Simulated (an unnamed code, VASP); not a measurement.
Two plane-wave programs on PbS

Contents of POSCAR:

```
PbS
1.0
    0.0000000000      2.9872357349      2.9872357349
    2.9872357349      0.0000000000      2.9872357349
    2.9872357349      2.9872357349      0.0000000000
Pb S
1 1
Direct
    0.0000000000      0.0000000000      0.0000000000
    0.5000000000      0.5000000000      0.5000000000
```

Contents of INCAR.step1:

```
ALGO     = Normal         # electronic algorithm
EDIFF    = 1E-5           # SCF threshold, eV
ENCUT    = 550            # plane-wave cutoff, eV
GGA      = PE             # functional
GGA_COMPAT= F            
ISMEAR   = 0              # smearing method
LASPH    = T              # aspherical terms in the spheres
LCHARG   = F              # write CHGCAR
LREAL    = F              # projectors in reciprocal space
LWAVE    = T              # write WAVECAR
NBANDS   = 17             # bands
NELM     = 120            # most SCF steps
PREC     = Accurate       # precision mode
SIGMA    = 0.01           # smearing width, eV
```

INCAR.step2

```
ALGO     = Normal         # electronic algorithm
EDIFF    = 1E-6           # SCF threshold, eV
ENCUT    = 550            # plane-wave cutoff, eV
GGA_COMPAT= F            
ISIF     = 2              # what is computed and relaxed
ISMEAR   = 0              # smearing method
ISTART   = 1            
LASPH    = T              # aspherical terms in the spheres
LCHARG   = F              # write CHGCAR
LMIXTAU  = T            
LREAL    = F              # projectors in reciprocal space
LWAVE    = F              # write WAVECAR
METAGGA  = R2SCAN         # meta-GGA
NBANDS   = 17             # bands
NELM     = 120            # most SCF steps
PREC     = Accurate       # precision mode
SIGMA    = 0.01           # smearing width, eV
```

KPOINTS

```
k-points
0
Gamma
  6 6 6
```

Input for the unnamed code:

```yaml
crystal:
  lattice:
    - [0.0, 2.9872357349, 2.9872357349]
    - [2.9872357349, 0.0, 2.9872357349]
    - [2.9872357349, 2.9872357349, 0.0]
  atoms:
    - { symbol: Pb, position: [0.0, 0.0, 0.0] }
    - { symbol: S, position: [0.5, 0.5, 0.5] }
kpoints:
  mp_grid: { grid: [6, 6, 6] }
hamiltonian:
  xc: r2scan
scf:
  occupations: { method: fixed }
  n_extra_bands: 4
output:
  forces: true
  stress: true
  eigenvalues: true
```

Alike in both runs: task single point; functional r2SCAN; k mesh 6 × 6 × 6; no spin polarisation.

```csv
,VASP,unnamed code
version,VASP 6.6.1,unnamed code
potentials or method,"VASP PAW PBE potentials, release 64 (Pb_d, S)","plane waves, PAW"
plane-wave cutoff (eV),550,500
occupations,"gaussian, width 0.01 eV",fixed
valence electrons in the cell,20,20
```

The unnamed code gave:

- gap on the k mesh at the Fermi level (eV): 0.69
- pressure (GPa): 0.0

What did VASP give for the same quantities?

gap on the k mesh at the Fermi level (eV): 0.70; pressure (GPa): 0.0.

VASP's potentials were made for PBE, not for r2SCAN.

Neither program's run includes spin-orbit coupling.

Cost of the runs:

- unnamed code: 4.1 s of wall time on 2 threads of an Intel Xeon at 2.5 GHz (Skylake/Cascade Lake), started by `dft run input.yaml --threads 2 --pin off --max-ram 3686MiB --backend cpu --events-out ev --progress --plain --runs-dir out`.

Each run was timed once on a shared host, so it is rough. A time includes anything else that the run computed. The unnamed code was a development build.
